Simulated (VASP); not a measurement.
Runs of VASP 6.6.1 on Ge. It takes space group P6_3/mmc (No. 194, hexagonal). The conventional cell has a = 3.998 Å, b = 3.998 Å, c = 6.599 Å, α = 90.00°, β = 90.00°, γ = 120.00°. Within 3.2 Å of Ge (site symmetry 3m) lie 4 Ge at 2.45 to 2.47 Å. This isn't the form of Ge at room conditions, which is diamond.

| task | level | spin | cell | k mesh | cutoff (eV) | smearing | grid for exact exchange (PRECFOCK) | share of exact exchange | screening parameter | gap on the mesh (eV) | pressure (GPa) | largest force (eV/Å) |
| --- | --- | --- | --- | --- | --- | --- | --- | --- | --- | --- | --- | --- |
| single point | PBE0 | off | as given | 6 × 6 × 4 | 520 | fermi-dirac 0.05 eV | Normal | 0.25 | - | 1.02 | 0.1 | - |
| relaxation of cell and atoms | PBEsol | off | relaxed to 20 GPa | 8 × 8 × 4 | 600 | fermi-dirac 0.05 eV | - | - | - | (c) | 20.0 | - |
| single point | PBEsol-based global hybrid with 25 % exact exchange | off | as given | 4 × 4 × 2 | 520 | fermi-dirac 0.05 eV | Normal | 0.25 | - | (a) | -2.1 | 0.03 |
| single point | PBE | off | as given | 5 × 5 × 2 | 500 | fermi-dirac 0.04 eV | - | - | - | (b) | (d) | 0.04 |
| single point | B3LYP | off | as given | 5 × 5 × 3 | 520 | fermi-dirac 0.02 eV | Normal | 0.2 | - | 0.82 | 3.7 | 0.01 |
| single point | PBE | non-collinear, zero start, SOC | as given | 6 × 6 × 3 | 500 | fermi-dirac 0.05 eV | - | - | - | - | 3.0 | 0.02 |
| single point | PBE-based screened hybrid with 25 % exact exchange | off | as given | 4 × 4 × 2 | 520 | fermi-dirac 0.05 eV | Normal | 0.25 | 0.3 1/Å | 0.29 | 0.7 | 0.02 |

Alike in all rows: potentials or basis VASP PAW PBE potentials, release 64 (Ge_d).

Problem. Fill in the values left out.

Solution. (a) 1.09; (b) 0.12; (c) 0.02; (d) 3.2.

Caveats: some runs use coarse meshes; the PAW data sets were made with another functional, which shifts forces and pressure a little (at least some runs); the cell is relaxed towards a set pressure, so the run minimises the enthalpy, not the energy (at least some runs); the smearing spreads over this small gap (at least some runs); the cell stands under pressure (at least some runs).

A k mesh can miss the band edges, and rows without SOC leave out spin-orbit coupling on Ge.

Run times: 7 timed runs behind this (inputs of 4 atoms) needed 24 s to 97 min of wall time each (median 47 min), on 1 to 8 MPI ranks of various AMD EPYC and Intel Xeon processors. For example: PBE single point, 24 s on one MPI rank; PBE single point with spin-orbit coupling, 3.2 min on one MPI rank; PBEsol cell relaxation, 6.7 min on one MPI rank; PBE0 single point, 58 min on 8 MPI ranks; B3LYP single point, 97 min on 2 MPI ranks. Launch command of the longest: `mpirun -np 2 vasp_std > vasp.out`. Each time covers all that its run computed. The hosts were shared, so the times are rough.
